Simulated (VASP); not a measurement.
# La (Pm-3m) in VASP: further runs, part 2 of 2

VASP 6.6.1.

**3. Relaxation of cell and atoms, PBE**

This run uses another cell than the first one, of 35.95 Å³/atom.

INCAR reads:

```
PREC = Accurate
ENCUT = 500
EDIFF = 1E-7
ISMEAR = 0
SIGMA = 0.1
LREAL = F
LASPH = T
NELM = 200
ALGO = Normal
ISIF = 3
LWAVE = F
LCHARG = F
GGA = PE
IBRION = 2
NSW = 90
EDIFFG = -0.04
GGA_COMPAT = F
NELMIN = 4
LMAXMIX = 6
```

KPOINTS reads:

```
Automatic mesh
0
Gamma
  4 4 4
```

POSCAR reads:

```
La
1.0
    4.7599534400      0.0000000000      0.0000000000
    0.0000000000      4.7599534400      0.0000000000
    0.0000000000      0.0000000000      4.7599534400
La
3
Direct
    0.0000000000      0.5000000000      0.5000000000
    0.5000000000      0.0000000000      0.5000000000
    0.5000000000      0.5000000000      0.0000000000
```

Potentials or basis: VASP PAW PBE potentials, release 64 (La).

Started as:

```console
cat potpaw_PBE.64/La/POTCAR > POTCAR
mpirun -np 1 vasp_std > vasp.out
```

OUTCAR:

```text
PREC = Accurate
   ENCUT = 500
   EDIFF = 1E-7
   ISMEAR = 0
   LREAL = F
   LASPH = T
   NELM = 200
   ISIF = 3
   GGA = PE
   IBRION = 2
   NSW = 90
   EDIFFG = -0.04
   NELMIN = 4

 ion  position               nearest neighbor table
   1  0.000  0.500  0.500-   2 3.37   3 3.37   3 3.37   2 3.37   2 3.37   3 3.37   3 3.37   2 3.37

   2  0.500  0.000  0.500-   1 3.37   3 3.37   3 3.37   1 3.37   3 3.37   3 3.37   1 3.37   1 3.37

   3  0.500  0.500  0.000-   1 3.37   2 3.37   1 3.37   2 3.37   2 3.37   2 3.37   1 3.37   1 3.37

  LATTYP: Found a simple cubic cell.
 ALAT       =     4.7599534400

  Lattice vectors:

 A1 = (   4.7599534400,   0.0000000000,   0.0000000000)
 A2 = (   0.0000000000,   4.7599534400,   0.0000000000)
 A3 = (   0.0000000000,   0.0000000000,   4.7599534400)

Analysis of symmetry for initial positions (statically):
=====================================================================
 Subroutine PRICEL returns:
 Original cell was already a primitive cell.

 Routine SETGRP: Setting up the symmetry group for a
 simple cubic supercell.

 Subroutine GETGRP returns: Found 48 space group operations
 (whereof 48 operations were pure point group operations)
 out of a pool of 48 trial point group operations.

The static configuration has the point symmetry O_h .

Analysis of symmetry for dynamics (positions and initial velocities):
=====================================================================
 Subroutine PRICEL returns:
 Original cell was already a primitive cell.

 Routine SETGRP: Setting up the symmetry group for a
 simple cubic supercell.

 Subroutine GETGRP returns: Found 48 space group operations
 (whereof 48 operations were pure point group operations)
 out of a pool of 48 trial point group operations.

The dynamic configuration has the point symmetry O_h .

[... 91 lines left out ...]
   ISIF   =      3    stress and relaxation
   ISYM   =      2    0-nonsym 1-usesym 2-fastsym
   POTIM  = 0.5000    time-step for ionic-motion
   TEBEG  =    0.0;   TEEND  =   0.0 temperature during run
   PSTRESS=    0.0 pullay stress
   NELECT =      33.0000    total number of electrons
   NUPDOWN=      -1.0000    fix difference up-down
   EMIN   =  10.00;   EMAX   =-10.00  energy-range for DOS
   EFERMI =   0.00;   METHOD = LEGACY
   ISMEAR =     0;   SIGMA  =   0.10  broadening in eV -4-tet -1-fermi 0-gaus
   EFERMI_NEDOS =   21; number of points for ismear=-14 and -15
   IALGO  =     38    algorithm
   IMIX   =      4    mixing-type and parameters
     AMIX     =   0.40;   BMIX     =  1.00
     AMIX_MAG =   1.60;   BMIX_MAG =  1.00
  volume/ion in A,a.u.               =      35.95       242.60
  Fermi-wavevector in a.u.,A,eV,Ry     =   1.103173  2.084694 16.558149  1.216990
  Thomas-Fermi vector in A             =   2.239627
   LORBIT       =      0    0 simple, 1 ext, 2 COOP (PROOUT), +10 PAW based schemes
   GGA     = PE    functional components
   LHFCALC =     F    Hartree Fock is set to
   AEXX    =    0.0000 exact exchange contribution
   IVDW    =     0    specifies the selected vdW correction
   LEPSILON=     F    determine dielectric tensor
   LRPA    =     F    only Hartree local field effects (RPA)
 conjugate gradient relaxation of ions
 non-spin polarized calculation
 Gauss-broadening in eV      SIGMA  =   0.10
  energy-cutoff  :      500.00
  volume of cell :      107.85
 maximum number of plane-waves:      2800
 NGX is ok and might be reduce to    36

--------------------------------------- Ionic step        1  -------------------------------------------

 number of electron      32.9999995 magnetization

 Free energy of the ion-electron system (eV)
  ---------------------------------------------------
  ext. energy  EPLUGINS =         0.00000000
  ---------------------------------------------------
  free energy    TOTEN  =       -12.70426318 eV

  energy without entropy =      -12.65783351  energy(sigma->0) =      -12.68104835

------------------------ aborting loop because EDIFF is reached ----------------------------------------

  FORCE on cell =-STRESS in cart. coord.  units (eV):
  Direction    XX          YY          ZZ          XY          YZ          ZX
  --------------------------------------------------------------------------------------
  -------------------------------------------------------------------------------------
  Total        2.5059691      2.5059691      2.5059691      0.0000000     -0.0000000      0.0000000
  in kB       37.2287269     37.2287269     37.2287269      0.0000000     -0.0000000      0.0000000
  external PRESSURE =      37.2287269 kB  Pullay stress =       0.0000000 kB
[... 61 lines left out ...]
--------------------------------------- Ionic step        3  -------------------------------------------

 number of electron      32.9999991 magnetization

 Free energy of the ion-electron system (eV)
  ---------------------------------------------------
  ext. energy  EPLUGINS =         0.00000000
  ---------------------------------------------------
  free energy    TOTEN  =       -12.89947098 eV

  energy without entropy =      -12.86226822  energy(sigma->0) =      -12.88086960

 E-fermi :   6.3132     XC(G=0):  -8.9027

 val. band max:        6.2841949354   @ k =   0.5000   0.2500   0.2500
 cond. band min:       6.3135839831   @ k =   0.5000   0.5000   0.0000
 fundamental gap:      0.0293890476
 Fermi energy:         6.3131581923

 k-point     1 :       0.0000    0.0000    0.0000
  band No.  band energies     occupation
      1     -26.5826      2.00000
      2     -26.2383      2.00000
      3     -26.2383      2.00000
      4     -10.8439      2.00000
      5     -10.8439      2.00000
      6     -10.8439      2.00000
[... 249 lines left out ...]
  FREE ENERGIE OF THE ION-ELECTRON SYSTEM (eV)
  ---------------------------------------------------
  free  energy   TOTEN  =       -12.8994709778 eV

  energy  without entropy=      -12.8622682170  energy(sigma->0) =      -12.88086960

 reached required accuracy - stopping structural energy minimisation
```

CONTCAR:

```text
La
   1.00000000000000
     5.0280508123012240    0.0000000000000000    0.0000000000000000
     0.0000000000000000    5.0280508123012240    0.0000000000000000
    -0.0000000000000000   -0.0000000000000000    5.0280508123012240
  La
     3
Direct
     0.0000000000000000    0.5000000000000000    0.5000000000000000
     0.5000000000000000    0.0000000000000000    0.5000000000000000
     0.5000000000000000    0.5000000000000000    0.0000000000000000

  0.00000000E+00  0.00000000E+00  0.00000000E+00
  0.00000000E+00  0.00000000E+00  0.00000000E+00
  0.00000000E+00  0.00000000E+00  0.00000000E+00
```

Wall time 65 s (1 thread of Intel Xeon 8481C, shared host); peak memory 0.23 GiB.

What came out:

```yaml
Free_energy: -12.8995 eV
Relaxed_volume: 42.37 Å³/atom
Relaxed_cell: a = 5.028 Å, b = 5.028 Å, c = 5.028 Å, α = 90.00°, β = 90.00°, γ = 90.00°
Space_group_after_relaxing_to_0.1_Å: Pm-3m (No. 221)
Energy_gained_by_relaxing: 65.1 meV/atom
Ionic_steps: 3
Pressure_after_relaxing: -0.1 GPa
Band_gap_on_the_k_mesh: zero (an odd number of electrons rules out a gap without spin polarisation)
```

Step by step:
| step | energy change (eV) | largest force (eV/Å) | pressure (GPa) | volume (Å³) |
| --- | --- | --- | --- | --- |
| 1 | 0.0000 | 0.0000 | 3.72 | 107.85 |
| 2 | -0.1833 | 0.0000 | 0.81 | 121.42 |
| 3 | -0.1952 | 0.0000 | -0.12 | 127.12 |

Final structure:
```cif
data_structure
_symmetry_space_group_name_H-M 'P 1'
_symmetry_Int_Tables_number 1
_cell_length_a 5.0281
_cell_length_b 5.0281
_cell_length_c 5.0281
_cell_angle_alpha 90.000
_cell_angle_beta 90.000
_cell_angle_gamma 90.000
_cell_volume 127.12
loop_
_atom_site_label
_atom_site_type_symbol
_atom_site_fract_x
_atom_site_fract_y
_atom_site_fract_z
_atom_site_occupancy
La1 La 0.00000 0.50000 0.50000 1
La2 La 0.50000 0.00000 0.50000 1
La3 La 0.50000 0.50000 0.00000 1
```

Levels at points of the mesh, in eV from the Fermi level:
| k point | band 12 | band 13 | band 14 | band 15 | band 16 | band 17 | band 18 | band 19 | band 20 |
| --- | --- | --- | --- | --- | --- | --- | --- | --- | --- |
| (0.00, 0.00, 0.00) | -15.79 | -2.72 | -2.22 | -0.76 | -0.76 | -0.76 | -0.69 | -0.69 | 1.48 |
| (0.50, 0.00, 0.00) | -15.94 | -1.28 | -1.01 | -0.49 | -0.49 | 0.55 | 0.55 | 0.80 | 1.21 |
| (0.50, 0.50, 0.00) | -15.82 | -0.18 | -0.18 | 0.00 | 0.15 | 0.36 | 0.52 | 0.52 | 0.80 |
| (0.50, 0.50, 0.50) | -15.81 | -1.57 | -0.96 | -0.96 | -0.96 | 1.29 | 1.51 | 1.51 | 1.51 |

Caveat: the volume moved by over 15 % at a fixed basis, so the end points are rough; spin-orbit coupling is left out, which moves the levels of the heavy elements.

The gap in the log of VASP goes by the Fermi energy; the results here count the filled bands.